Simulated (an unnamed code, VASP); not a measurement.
One calculation of TiO2, two programs

```
Ti O
1.0
     0.00000    4.17867    4.17867
     4.17867    0.00000    4.17867
     4.17867    4.17867    0.00000
Ti O
4 8
Direct
  0.62500 0.62500 0.12500
  0.12500 0.62500 0.62500
  0.62500 0.12500 0.62500
  0.62500 0.62500 0.62500
  0.39078 0.39078 0.39078
  0.39078 0.82767 0.39078
  0.39078 0.39078 0.82767
  0.82767 0.39078 0.39078
  0.85922 0.85922 0.42233
  0.42233 0.85922 0.85922
  0.85922 0.42233 0.85922
  0.85922 0.85922 0.85922
```

Alike in both runs: task single point; functional r2SCAN; k mesh 6 × 6 × 6; occupations gaussian, width 0.05 eV; no spin polarisation.

```csv
,VASP,unnamed code
version,VASP 6.6.1,unnamed code
potentials or method,"VASP PAW PBE potentials, release 64 (Ti_sv, O)","scalar-relativistic, plane waves, PAW"
plane-wave cutoff (eV),520,500
valence electrons in the cell,96,96
```

The unnamed code gave:

| Item | Value |
| --- | --- |
| gap on the k mesh at the Fermi level (eV) | 2.19 |
| least direct gap on the mesh (eV) | 2.23 |
| pressure (GPa) | 0.0 |
| rms of the force components (eV/Å) | 0.000 |

Problem. Which values does VASP return?

Solution. gap on the k mesh at the Fermi level (eV): 2.20; least direct gap on the mesh (eV): 2.24; pressure (GPa): 1.3; rms of the force components (eV/Å): 0.045.

VASP's potentials were made for PBE, not for r2SCAN. Atom by atom the forces differ by 0.045 eV/Å (rms over components).

Cost of the runs:

|  | VASP | unnamed code |
| --- | --- | --- |
| wall time | not given | 11 s |
| run on | 1 core | 2 threads |
| processor | AMD EPYC 7R13 | AMD EPYC 7R43 (Zen 3) |
| launch command | `mpirun -np 1 vasp_std > vasp.out` | `dft run input.yaml --threads 2 --pin off --max-ram 5120MiB --backend cpu --events-out ev --progress --plain --runs-dir out` |

Each time is that of a single run on a host shared with other jobs, which can slow it. A run may also have computed things that aren't shown. The unnamed code was a development build.
